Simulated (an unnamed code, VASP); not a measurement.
WSe2 in VASP and in the unnamed code

```
CELL_PARAMETERS angstrom
1.56997 2.71927 0.00000
-3.13994 0.00000 0.00000
0.00000 0.00000 25.28982
ATOMIC_POSITIONS crystal
Se 0.33333 0.66667 0.58287
Se 0.33333 0.66667 0.71990
W 0.00000 0.00000 0.65199
```

Alike in both runs: task single point; functional PBEsol; dispersion D3(BJ); k mesh 12 × 12 × 1; occupations gaussian, width 0.04 eV; no spin polarisation.

|  | VASP | unnamed code |
| --- | --- | --- |
| version | VASP 6.6.1 | unnamed code |
| potentials or method | VASP PAW PBE potentials, release 64 (Se, W_sv) | scalar-relativistic, plane waves, PAW |
| plane-wave cutoff (eV) | 400 | 420 |
| valence electrons in the cell | 26 | 46 |

```csv
,VASP,unnamed code,unnamed code less VASP
gap on the k mesh at the Fermi level (eV),1.42,1.42,-0.002
least direct gap on the mesh (eV),2.10,2.10,0.000
rms of the force components (eV/Å),0.205,0.217,+0.0114
```

VASP's potentials were made for PBE, not for PBEsol, and the unnamed code warns of the same on its side. VASP's potentials hold 26 valence electrons a cell and the unnamed code's 46, so a difference there can come from the potentials and not from the codes.

Neither program's run includes spin-orbit coupling.

Time and hardware:

|  | VASP | unnamed code |
| --- | --- | --- |
| wall time | not given | 4.5 s |
| run on | 1 core | 2 threads |
| processor | Intel Xeon Platinum 8488C (Sapphire Rapids) | Intel Xeon 6975P-C (Granite Rapids) |
| launch command | `mpirun -np 1 vasp_std > vasp.out` | `dft run input.yaml --threads 2 --pin off --max-ram 5120MiB --backend cpu --events-out ev --progress --plain --runs-dir out` |

Each run was timed once on a shared host, so it is rough. A time includes anything else that the run computed. The unnamed code was a development build.
